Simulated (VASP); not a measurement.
# SnO2 (P4_2/mnm) in VASP: a series of runs, part 2 of 2

VASP 6.6.1.

## (4) Single point, PBE

This run uses another cell than the first one, of 12.38 Å³/atom.

Contents of INCAR:

```
PREC = Accurate
ENCUT = 600
EDIFF = 1E-6
ISMEAR = -1
SIGMA = 0.02
LREAL = False
LASPH = True
NELM = 120
ALGO = Normal
ISIF = 2
LWAVE = False
LCHARG = True
GGA = PE
LELF = True
LVHAR = True
NBANDS = 35
GGA_COMPAT = False
```

Contents of KPOINTS:

```
regular mesh
0
Gamma
  3 3 5
```

Contents of POSCAR:

```
SnO2
1.0
    4.8032937547      0.0000000000      0.0000000000
    0.0000000000      4.8032937547      0.0000000000
    0.0000000000      0.0000000000      3.2205969692
Sn O
2 4
Direct
    0.0000000000      0.0000000000      0.0000000000
    0.5000000000      0.5000000000      0.5000000000
    0.3065865594      0.3065865594      0.0000000000
    0.1934134406      0.8065865594      0.5000000000
    0.6934134406      0.6934134406      0.0000000000
    0.8065865594      0.1934134406      0.5000000000
```

Potentials or basis: VASP PAW PBE potentials, release 64 (Sn_d, O).

Started as:

```bash
$ cat potpaw_PBE.64/Sn_d/POTCAR potpaw_PBE.64/O/POTCAR > POTCAR
$ mpirun -np 1 vasp_std > vasp.out
```

OUTCAR:

```text
PREC = Accurate
   ENCUT = 600
   EDIFF = 1E-6
   ISMEAR = -1
   LREAL = False
   LASPH = True
   NELM = 120
   ISIF = 2
   GGA = PE

 ion  position               nearest neighbor table
   1  0.000  0.000  0.000-   4 2.08   6 2.08   4 2.08   6 2.08   5 2.08   3 2.08
   2  0.500  0.500  0.500-   3 2.08   5 2.08   3 2.08   5 2.08   4 2.08   6 2.08
   3  0.307  0.307  0.000-   2 2.08   2 2.08   1 2.08
   4  0.193  0.807  0.500-   1 2.08   1 2.08   2 2.08
   5  0.693  0.693  0.000-   2 2.08   2 2.08   1 2.08
   6  0.807  0.193  0.500-   1 2.08   1 2.08   2 2.08

  LATTYP: Found a simple tetragonal cell.
 ALAT       =     4.8032937547
 C/A-ratio  =     0.6704976072

  Lattice vectors:

 A1 = (   4.8032937547,   0.0000000000,   0.0000000000)
 A2 = (   0.0000000000,   4.8032937547,   0.0000000000)
 A3 = (   0.0000000000,   0.0000000000,   3.2205969692)

Analysis of symmetry for initial positions (statically):
=====================================================================
 Subroutine PRICEL returns:
 Original cell was already a primitive cell.

 Routine SETGRP: Setting up the symmetry group for a
 simple tetragonal supercell.

 Subroutine GETGRP returns: Found 16 space group operations
 (whereof  8 operations were pure point group operations)
 out of a pool of 16 trial point group operations.

The static configuration has the point symmetry D_2h.
 The point group associated with its full space group is D_4h.

Analysis of symmetry for dynamics (positions and initial velocities):
=====================================================================
 Subroutine PRICEL returns:
 Original cell was already a primitive cell.

 Routine SETGRP: Setting up the symmetry group for a
 simple tetragonal supercell.

 Subroutine GETGRP returns: Found 16 space group operations
 (whereof  8 operations were pure point group operations)
 out of a pool of 16 trial point group operations.

[... 113 lines left out ...]
     AMIX_MAG =   1.60;   BMIX_MAG =  1.00
  volume/ion in A,a.u.               =      12.38        83.57
  Fermi-wavevector in a.u.,A,eV,Ry     =   1.453464  2.746649 28.743105  2.112559
  Thomas-Fermi vector in A             =   2.570728
   LORBIT       =      0    0 simple, 1 ext, 2 COOP (PROOUT), +10 PAW based schemes
   GGA     = PE    functional components
   LHFCALC =     F    Hartree Fock is set to
   AEXX    =    0.0000 exact exchange contribution
   IVDW    =     0    specifies the selected vdW correction
   LEPSILON=     F    determine dielectric tensor
   LRPA    =     F    only Hartree local field effects (RPA)
 non-spin polarized calculation
  energy-cutoff  :      600.00
  volume of cell :       74.30
 maximum number of plane-waves:      2499
 NGX is ok and might be reduce to    40

 number of electron      52.0000006 magnetization

 Free energy of the ion-electron system (eV)
  ---------------------------------------------------
  ext. energy  EPLUGINS =         0.00000000
  ---------------------------------------------------
  free energy    TOTEN  =       -37.29619801 eV

  energy without entropy =      -37.29619801  energy(sigma->0) =      -37.29619801

 E-fermi :   6.1306     XC(G=0): -11.0558

 val. band max:        5.7065093193   @ k =   0.0000   0.0000   0.0000
 cond. band min:       6.5442756587   @ k =   0.0000   0.0000   0.0000
 fundamental gap:      0.8377663395
 Fermi energy:         6.1306190539

 k-point     1 :       0.0000    0.0000    0.0000
  band No.  band energies     occupation
      1     -15.3514      2.00000
      2     -14.6538      2.00000
      3     -14.4386      2.00000
      4     -14.4120      2.00000
      5     -14.4120      2.00000
      6     -14.3413      2.00000
[... 331 lines left out ...]
     34      17.2052      0.00000
     35      18.0721      0.00000

------------------------ aborting loop because EDIFF is reached ----------------------------------------

  FORCE on cell =-STRESS in cart. coord.  units (eV):
  Direction    XX          YY          ZZ          XY          YZ          ZX
  --------------------------------------------------------------------------------------
  -------------------------------------------------------------------------------------
  Total        1.3498228      1.3498228      1.9075402      0.0000000      0.0000000      0.0000000
  in kB       29.1053399     29.1053399     41.1310326      0.0000000      0.0000000      0.0000000
  external PRESSURE =      33.1139041 kB  Pullay stress =       0.0000000 kB

 VOLUME and BASIS-vectors are now :
 -----------------------------------------------------------------------------
  energy-cutoff  :      600.00
  volume of cell :       74.30
      direct lattice vectors                 reciprocal lattice vectors
     4.803293755  0.000000000  0.000000000     0.208190473  0.000000000  0.000000000
     0.000000000  4.803293755  0.000000000     0.000000000  0.208190473  0.000000000
     0.000000000  0.000000000  3.220596969     0.000000000  0.000000000  0.310501441

 POSITION                                       TOTAL-FORCE (eV/Angst)
 -----------------------------------------------------------------------------------
      0.00000      0.00000      0.00000         0.000000      0.000000      0.000000
      2.40165      2.40165      1.61030         0.000000      0.000000      0.000000
      1.47263      1.47263      0.00000        -0.051556     -0.051556      0.000000
      0.92902      3.87427      1.61030         0.051556     -0.051556      0.000000
      3.33067      3.33067      0.00000         0.051556      0.051556      0.000000
      3.87427      0.92902      1.61030        -0.051556      0.051556      0.000000
 -----------------------------------------------------------------------------------
    total drift:                                0.000000     -0.000000     -0.000000

  FREE ENERGIE OF THE ION-ELECTRON SYSTEM (eV)
  ---------------------------------------------------
  free  energy   TOTEN  =       -37.2961980118 eV

  energy  without entropy=      -37.2961980118  energy(sigma->0) =      -37.29619801
```

OSZICAR:

```text
N       E                     dE             d eps       ncg     rms          rms(c)
DAV:   1     0.678720394409E+03    0.67872E+03   -0.27686E+04   676   0.252E+03
DAV:   2     0.639491328553E+02   -0.61477E+03   -0.57868E+03   686   0.645E+02
DAV:   3    -0.377891650245E+02   -0.10174E+03   -0.99844E+02   671   0.217E+02
DAV:   4    -0.433249728001E+02   -0.55358E+01   -0.54891E+01   809   0.535E+01
DAV:   5    -0.434615393569E+02   -0.13657E+00   -0.13623E+00   737   0.893E+00    0.158E+01
DAV:   6    -0.372202463632E+02    0.62413E+01   -0.17324E+01   970   0.634E+01    0.612E+00
DAV:   7    -0.373266232392E+02   -0.10638E+00   -0.20235E+00   732   0.784E+00    0.319E+00
DAV:   8    -0.373027592512E+02    0.23864E-01   -0.17727E-01   949   0.398E+00    0.746E-01
DAV:   9    -0.372953439723E+02    0.74153E-02   -0.33616E-02  1020   0.282E+00    0.130E-01
DAV:  10    -0.372961006897E+02   -0.75672E-03   -0.39047E-03   800   0.505E-01    0.496E-02
DAV:  11    -0.372961994501E+02   -0.98760E-04   -0.18004E-04   892   0.103E-01    0.177E-02
DAV:  12    -0.372962001569E+02   -0.70685E-06   -0.11165E-05   878   0.228E-02    0.107E-02
DAV:  13    -0.372961979056E+02    0.22514E-05   -0.60113E-06   761   0.373E-02    0.196E-03
DAV:  14    -0.372961980118E+02   -0.10625E-06   -0.54157E-07   401   0.518E-03
   1 F= -.37296198E+02 E0= -.37296198E+02  d E =-.322555E-10
```

It took 50 s on 1 thread of Intel Xeon 8481C, shared host; peak memory 0.2 GiB.

What came out:

```yaml
Free_energy: -37.2962 eV
Pressure: 3.3 GPa
Largest_force: 0.073 eV/Å
Band_gap_on_the_k_mesh: 0.84 eV
```

Forces on the atoms (eV/Å):
```
Sn   0.000  0.000  0.000
Sn   0.000  0.000  0.000
O   -0.052 -0.052  0.000
O    0.052 -0.052  0.000
O    0.052  0.052  0.000
O   -0.052  0.052  0.000
```

Caveat: the k points lie up to 0.44 Å⁻¹ apart; spin-orbit coupling is left out, which moves the levels of the heavy elements.

## (5) Single point, PBE

This run uses another cell than the first one, of 12.57 Å³/atom.

Contents of INCAR:

```
ALGO     = Normal         # electronic algorithm
EDIFF    = 1E-6           # SCF threshold, eV
ENCUT    = 600            # plane-wave cutoff, eV
GGA      = PE             # functional
GGA_COMPAT= F            
ISIF     = 2              # what is computed and relaxed
ISMEAR   = -1             # smearing method
LASPH    = T              # aspherical terms in the spheres
LCHARG   = F              # write CHGCAR
LREAL    = F              # projectors in reciprocal space
LWAVE    = F              # write WAVECAR
NBANDS   = 35             # bands
NELM     = 120            # most SCF steps
PREC     = Accurate       # precision mode
SIGMA    = 0.02           # smearing width, eV
```

Contents of KPOINTS:

```
k-points
0
Gamma
  3 3 5
```

Edit POSCAR of step 4 so:

```diff
@@ -2,5 +2,5 @@
 1.0
-    4.8032937547      0.0000000000      0.0000000000
-    0.0000000000      4.8032937547      0.0000000000
-    0.0000000000      0.0000000000      3.2205969692
+    4.8275532256      0.0000000000      0.0000000000
+    0.0000000000      4.8275532256      0.0000000000
+    0.0000000000      0.0000000000      3.2368628864
 Sn O
```

Started as:

```bash
$ cat potpaw_PBE.64/Sn_d/POTCAR potpaw_PBE.64/O/POTCAR > POTCAR
$ mpirun -np 1 vasp_std > vasp.out
```

Run time: 24 s. Hardware: 1 thread of Intel Xeon 8481C, shared host; peak memory 0.2 GiB.

The run converged. Its results:

```
Free energy            : -37.3119 eV
Pressure               : 0.4 GPa
Largest force          : 0.017 eV/Å
Band gap on the k mesh : 0.67 eV
```

Forces in eV/Å, atoms in the order of the input:
```
Sn   0.000  0.000  0.000
Sn   0.000  0.000  0.000
O   -0.012 -0.012  0.000
O    0.012 -0.012  0.000
O    0.012  0.012  0.000
O   -0.012  0.012  0.000
```

Stress tensor (GPa, compression positive):
```
0.27 0.00 0.00
0.00 0.27 0.00
0.00 0.00 0.58
```

Levels at points of the mesh, in eV from the valence-band top:
| k point | band 24 | band 25 | band 26 | band 27 | band 28 | band 29 |
| --- | --- | --- | --- | --- | --- | --- |
| (0.00, 0.00, 0.00) | -0.74 | -0.74 | 0.00 | 0.67 | 5.69 | 6.06 |

Caveat: the k points lie up to 0.43 Å⁻¹ apart; semilocal functionals underestimate gaps, and a narrow one can read as zero; spin-orbit coupling is left out, which moves the levels of the heavy elements.

## (6) Overview

| task | cell | gap on the mesh (eV) | pressure (GPa) | largest force (eV/Å) |
| --- | --- | --- | --- | --- |
| single point | a = 4.852, b = 4.852, c = 3.253 Å, 6 atoms, atomic positions A | 0.51 | -2.2 | 0.03 |
| relaxation of cell and atoms | relaxed from a = 4.790, b = 4.790, c = 3.114 Å, 6 atoms, atomic positions B | 0.64 | -0.1 | - |
| single point | a = 4.803, b = 4.803, c = 3.221 Å, 6 atoms, atomic positions A | 0.84 | 3.3 | 0.07 |
| single point | a = 4.828, b = 4.828, c = 3.237 Å, 6 atoms, atomic positions A | 0.67 | 0.4 | 0.02 |

Alike in all rows: level PBE; potentials or basis VASP PAW PBE potentials, release 64 (Sn_d, O); no spin polarisation; k mesh 3 × 3 × 5; cutoff (eV) 600; smearing fermi-dirac 0.02 eV.

Caveats: all runs use coarse meshes; spin-orbit coupling is left out, which moves the levels of the heavy elements; semilocal functionals underestimate gaps, and a narrow one can read as zero (at least some runs).

Absolute energies hang on the potentials; compare differences alone.
